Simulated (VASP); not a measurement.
# CoCl2O2 (C2/m) in VASP: notebook, part 2 of 2

VASP 6.6.1. Earlier steps stand in the parts before.

### 3 Single point, PBE, collinear spin, ferromagnetic start

The input, INCAR:

```
SYSTEM = CoCl2O2
  PREC = Accurate
  ENCUT = 520
  EDIFF = 1E-6
  ISMEAR = -1
  SIGMA = 0.025
  LREAL = .FALSE.
  LASPH = .TRUE.
  NELM = 150
  ALGO = Normal
  ISIF = 2
  LWAVE = .FALSE.
  LCHARG = .FALSE.
  ISPIN = 2
  MAGMOM = 2 0 0 0 0
  LORBIT = 11
  LMAXMIX = 4
  GGA = PE
  NBANDS = 30
```

The input, KPOINTS:

```
Automatic mesh
0
G
  4 4 7
  0 0 0
```

The input, POSCAR:

```
CoCl2O2
1.0
    3.5808710000     -3.9269530000      0.0000000000
    3.5808710000      3.9269530000      0.0000000000
   -0.4203970000      0.0000000000      3.4576140000
Co Cl O
1 2 2
Direct
    0.0000000000      0.0000000000      0.0000000000
    0.7655230000      0.7655230000      0.4279410000
    0.2344770000      0.2344770000      0.5720590000
    0.7918370000      0.2081630000      0.0000000000
    0.2081630000      0.7918370000      0.0000000000
```

Potentials or basis: VASP PAW PBE potentials, release 64 (Co, Cl, O).

The run is started by

```console
$ cat potpaw_PBE.64/Co/POTCAR potpaw_PBE.64/Cl/POTCAR potpaw_PBE.64/O/POTCAR > POTCAR
$ mpirun -np 1 vasp_std > vasp.out
```

OUTCAR:

```text
SYSTEM = CoCl2O2
   PREC = Accurate
   ENCUT = 520
   EDIFF = 1E-6
   ISMEAR = -1
   LREAL = .FALSE.
   LASPH = .TRUE.
   NELM = 150
   ISIF = 2
   ISPIN = 2
   LORBIT = 11
   GGA = PE

 ion  position               nearest neighbor table
   1  0.000  0.000  0.000-   4 1.63   5 1.63   2 2.38   3 2.38   3 2.45   2 2.45
   2  0.766  0.766  0.428-   1 2.38   1 2.45
   3  0.234  0.234  0.572-   1 2.38   1 2.45
   4  0.792  0.208  0.000-   1 1.63
   5  0.208  0.792  0.000-   1 1.63

  LATTYP: Found a base centered monoclinic cell.
 ALAT       =     7.1617420000
 B/A-ratio  =     1.0966474358
 C/A-ratio  =     0.4863449989
 COS(beta)  =    -0.1206970018

  Lattice vectors:

 A1 = (   3.5808710000,  -3.9269530000,   0.0000000000)
 A2 = (   3.5808710000,   3.9269530000,   0.0000000000)
 A3 = (  -0.4203970000,   0.0000000000,   3.4576140000)

Analysis of symmetry for initial positions (statically):
[... 1748 lines left out ...]
  Direction    XX          YY          ZZ          XY          YZ          ZX
  --------------------------------------------------------------------------------------
  -------------------------------------------------------------------------------------
  Total       -0.5295319     -1.3912329     -0.5727618      0.0000000      0.0000000     -0.1332989
  in kB       -8.7247264    -22.9223710     -9.4369951      0.0000000      0.0000000     -2.1962733
  external PRESSURE =     -13.6946975 kB  Pullay stress =       0.0000000 kB

 VOLUME and BASIS-vectors are now :
 -----------------------------------------------------------------------------
  energy-cutoff  :      520.00
  volume of cell :       97.24
      direct lattice vectors                 reciprocal lattice vectors
     3.580871000 -3.926953000  0.000000000     0.139630833 -0.127325181  0.016977136
     3.580871000  3.926953000  0.000000000     0.139630833  0.127325181  0.016977136
    -0.420397000  0.000000000  3.457614000     0.000000000  0.000000000  0.289216784

 POSITION                                       TOTAL-FORCE (eV/Angst)
 -----------------------------------------------------------------------------------
      0.00000      0.00000      0.00000        -0.000000      0.000000      0.000000
      5.30257      0.00000      1.47965         0.257993      0.000000      0.100129
      1.43877      0.00000      1.97796        -0.257993      0.000000     -0.100129
      3.58087     -2.29206      0.00000        -0.000000     -0.557292      0.000000
      3.58087      2.29206      0.00000         0.000000      0.557292      0.000000
 -----------------------------------------------------------------------------------
    total drift:                                0.000000      0.000000     -0.000000

  FREE ENERGIE OF THE ION-ELECTRON SYSTEM (eV)
  ---------------------------------------------------
  free  energy   TOTEN  =       -20.6160592231 eV

  energy  without entropy=      -20.6057535627  energy(sigma->0) =      -20.61090639

 total charge

# of ion       s       p       d       tot
------------------------------------------
    1        0.464   0.839   7.194   8.497
    2        1.618   3.402   0.000   5.021
    3        1.618   3.402   0.000   5.021
    4        1.618   3.189   0.000   4.807
    5        1.618   3.189   0.000   4.807
--------------------------------------------------
tot          6.936  14.022   7.194  28.153

 magnetization (x)

# of ion       s       p       d       tot
------------------------------------------
    1        0.000   0.002   0.814   0.816
    2        0.004   0.056   0.000   0.060
    3        0.004   0.056   0.000   0.060
    4        0.000  -0.001   0.000  -0.001
    5        0.000  -0.001   0.000  -0.001
--------------------------------------------------
tot          0.008   0.112   0.814   0.933
```

OSZICAR:

```text
N       E                     dE             d eps       ncg     rms          rms(c)
DAV:   1     0.284586978222E+03    0.28459E+03   -0.15205E+04  4448   0.108E+03
DAV:   2    -0.213399339537E+00   -0.28480E+03   -0.25927E+03  4956   0.274E+02
DAV:   3    -0.336760760134E+02   -0.33463E+02   -0.32773E+02  5266   0.106E+02
[... 10 lines left out ...]
DAV:  14    -0.206171759746E+02   -0.15334E-02   -0.54051E-03  6476   0.718E-01    0.538E-01
DAV:  15    -0.206160396011E+02    0.11364E-02   -0.18253E-03  5752   0.656E-01    0.246E-01
DAV:  16    -0.206160704893E+02   -0.30888E-04   -0.29153E-04  5670   0.135E-01    0.114E-01
DAV:  17    -0.206160709004E+02   -0.41110E-06   -0.28794E-05  5718   0.439E-02    0.773E-02
DAV:  18    -0.206160595740E+02    0.11326E-04   -0.12710E-05  5720   0.587E-02    0.426E-02
DAV:  19    -0.206160592231E+02    0.35095E-06   -0.43684E-06  5606   0.211E-02
   1 F= -.20616059E+02 E0= -.20610906E+02  d E =-.103057E-01  mag=     0.9992
```

stdout:

```text
POSCAR found type information on POSCAR CoClO
 POSCAR found :  3 types and       5 ions
 scaLAPACK will be used
 LDA part: xc-table for (Slater+PW92), standard interpolation
 POSCAR, INCAR and KPOINTS ok, starting setup
 FFT: planning ... GRIDC
 FFT: planning ... GRID_SOFT
 FFT: planning ... GRID
 WAVECAR not read
 entering main loop
```

Run time: 1.9 min. Hardware: 1 thread of AMD EPYC 9R45 (Zen 5), shared host; peak memory 0.3 GiB.

What came out:

```yaml
Free_energy: -20.6161 eV
Pressure: -1.4 GPa
Largest_force: 0.557 eV/Å
Band_gap_on_the_k_mesh: zero (filled and empty bands overlap)
Net_moment: 1.00 μB per cell
Site_moments: Co +0.82; Cl +0.06; O -0.00 μB
Valence_electrons_inside_the_program's_atomic_spheres: Co 8.50; Cl 5.02; O 4.81
```

Forces on the atoms (eV/Å):
```
Co   0.000  0.000  0.000
Cl   0.258  0.000  0.100
Cl  -0.258  0.000 -0.100
O    0.000 -0.557  0.000
O    0.000  0.557  0.000
```

Stress tensor (GPa, compression positive):
```
-0.87  0.00 -0.22
 0.00 -2.29  0.00
-0.22  0.00 -0.94
```

Levels at points of the mesh, in eV from the Fermi level:
Spin up:
| k point | band 15 | band 16 | band 17 | band 18 | band 19 | band 20 | band 21 | band 22 |
| --- | --- | --- | --- | --- | --- | --- | --- | --- |
| (0.00, 0.00, 0.00) | -0.69 | -0.65 | -0.60 | 0.15 | 0.22 | 0.34 | 1.92 | 7.43 |
| (0.50, 0.00, 0.00) | -1.14 | -0.77 | -0.67 | 0.05 | 0.14 | 0.31 | 1.77 | 8.59 |
| (0.50, 0.50, 0.00) | -1.25 | -0.80 | -0.78 | 0.11 | 0.16 | 0.17 | 1.20 | 9.09 |
Spin down:
| k point | band 13 | band 14 | band 15 | band 16 | band 17 | band 18 | band 19 | band 20 | band 21 | band 22 |
| --- | --- | --- | --- | --- | --- | --- | --- | --- | --- | --- |
| (0.00, 0.00, 0.00) | -1.53 | -1.17 | -0.67 | -0.61 | -0.51 | 0.55 | 0.64 | 0.98 | 2.24 | 7.49 |
| (0.50, 0.00, 0.00) | -1.68 | -1.47 | -0.97 | -0.73 | -0.61 | 0.48 | 0.58 | 1.00 | 2.10 | 8.64 |
| (0.50, 0.50, 0.00) | -1.97 | -1.46 | -1.12 | -0.76 | -0.70 | 0.55 | 0.59 | 0.94 | 1.55 | 9.16 |

Caveat: a cell with one magnetic atom can't hold antiferromagnetic order, which such compounds often take; semilocal functionals often make such compounds metallic where correlation or magnetic order opens a gap, which also shifts bond lengths. With open d or f shells a metallic result of PBE can be an artefact of self-interaction; +U or a hybrid may open a gap.
